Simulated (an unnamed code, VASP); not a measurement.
**AgBr: VASP and the unnamed code over several settings**

```xyz
2
Lattice="0.0000 2.8702 2.8702 2.8702 0.0000 2.8702 2.8702 2.8702 0.0000" Properties=species:S:1:pos:R:3 pbc="T T T"
Ag    0.0000    0.0000    0.0000
Br    2.8702    2.8702    2.8702
```

Single points on this cell with VASP 6.6.1 and the unnamed code. Each row is one pair of runs. Alike in all rows: spin: off; VASP's potentials, cutoff: VASP PAW PBE potentials, release 64 (Ag, Br), 500 eV; the unnamed code's potentials, cutoff: unnamed-code PAW, 420 eV.

| level | k mesh | smearing | gap on the k mesh at the Fermi level (eV), VASP | gap on the k mesh at the Fermi level (eV), the unnamed code | least direct gap on the mesh (eV), VASP | least direct gap on the mesh (eV), the unnamed code | pressure (GPa), VASP | pressure (GPa), the unnamed code |
| --- | --- | --- | --- | --- | --- | --- | --- | --- |
| PBE | 8 × 8 × 8 | gaussian, width 0.029 eV | 0.67 | 0.67 | 2.61 | 2.61 | 2.3 | 2.3 |
| PBE | 8 × 8 × 8 | gaussian, width 0.03 eV | 0.67 | 0.67 | 2.61 | 2.61 | 2.3 | 2.3 |
| PBE | 5 × 5 × 5 | fermi-dirac, width 0.05 eV | 0.81 | ? | 2.60 | ? | 2.3 | ? |
| PBE+D3(BJ) | 8 × 8 × 8 | fermi-dirac, width 0.05 eV | 0.67 | 0.67 | 2.61 | 2.61 | -0.3 | -0.2 |
| RPBE+D4 | 8 × 8 × 8 | fermi-dirac, width 0.05 eV | 0.84 | 0.84 | 2.78 | 2.78 | -0.3 | -0.2 |
| BLYP | 8 × 8 × 8 | fermi-dirac, width 0.05 eV | 0.75 | 0.72 | 2.65 | 2.62 | 6.2 | 6.1 |

Question: Fill in what the unnamed code gave in row 3.

Answer: gap on the k mesh at the Fermi level (eV): 0.81; least direct gap on the mesh (eV): 2.60; pressure (GPa): 2.4.

VASP's potentials hold 18 valence electrons a cell and the unnamed code's 26, so a difference there can come from the potentials and not from the codes.

Noted on the unnamed code's runs: odd divisions of the mesh miss points on the zone boundary, where band edges often lie, so the gap on the mesh can be too wide.

Wall times: PBE single point in the unnamed code (3 runs), 0.62 to 0.86 s each on 2 threads; RPBE+D4 single point in the unnamed code, 0.94 s on 2 threads. Between them, the runs used 1 to 2 threads of various AMD EPYC, Arm Neoverse and Intel Xeon processors. The hosts were shared, and the unnamed code was a development build.
